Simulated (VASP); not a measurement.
The system is LiBiSe2.

```
Li Bi Se
1.0
     1.88054    1.08573    6.14182
    -1.88054    1.08573    6.14182
     0.00000   -2.17146    6.14182
Li Bi Se
1 1 2
Direct
  0.00000 0.00000 0.00000
  0.50000 0.50000 0.50000
  0.25000 0.25000 0.25000
  0.75000 0.75000 0.75000
```

* Program: VASP 6.6.1
* Task: relaxation of cell and atoms
* Functional: PBEsol
* Potentials or basis: VASP PAW PBE potentials, release 64 (Li_sv, Bi_d, Se)
* Cutoff: 600 eV
* k mesh: 6 × 6 × 6
* Occupations: fermi-dirac, width 0.03 eV
* Spin: no spin polarisation

At the start: pressure 26.0 GPa; volume 18.81 Å³/atom.

**Question.** How do energy, volume and symmetry change on relaxing?

**Answer.** Over 10 steps the energy falls by 380.2 meV/atom and the volume is 23.40 Å³/atom (+24.4 %); space group R-3m (No. 166, to 0.1 Å) before and after.

The path:
```tsv
step	energy change (eV)	largest force (eV/Å)	pressure (GPa)	volume (Å³)
1	0.0000	3.1102	25.96	75.24
2	-0.8847	1.0255	-7.84	113.54
3	-1.5147	0.0337	-0.38	94.99
4	-1.5152	0.0717	-0.09	94.56
5	-1.5169	0.0714	-0.06	94.40
6	-1.5198	0.0705	0.06	93.91
7	-1.5199	0.0698	0.09	93.80
8	-1.5203	0.0113	-0.16	93.99
9	-1.5203	0.0147	-0.16	93.98
10	-1.5207	0.0006	-0.01	93.60
```

Final structure:
```xyz
4
Lattice="2.0411 1.1784 6.4855 -2.0411 1.1784 6.4855 0.0000 -2.3568 6.4855" Properties=species:S:1:pos:R:3 pbc="T T T"
Li    0.0000   -2.3568    6.4855
Bi    0.0000    0.0000    9.7282
Se    0.0000    0.0000    4.9847
Se    0.0000    0.0000   14.4718
```

Caveat: the cutoff is under 1.25 times the usual one of these potentials, so pressure, stress and relaxed cells hold a basis-set (Pulay) error; the volume moved by over 15 % at a fixed basis, so the end points are rough; the PAW data sets were made with another functional, which shifts forces and pressure a little.

Cost: the PBEsol cell relaxation behind this (4 atoms in its input) took 17 min of wall time on one MPI rank of Intel Xeon Platinum 8375C (Ice Lake). Launch command: `mpirun -np 1 vasp_std > vasp.out`. The host was shared with other jobs.
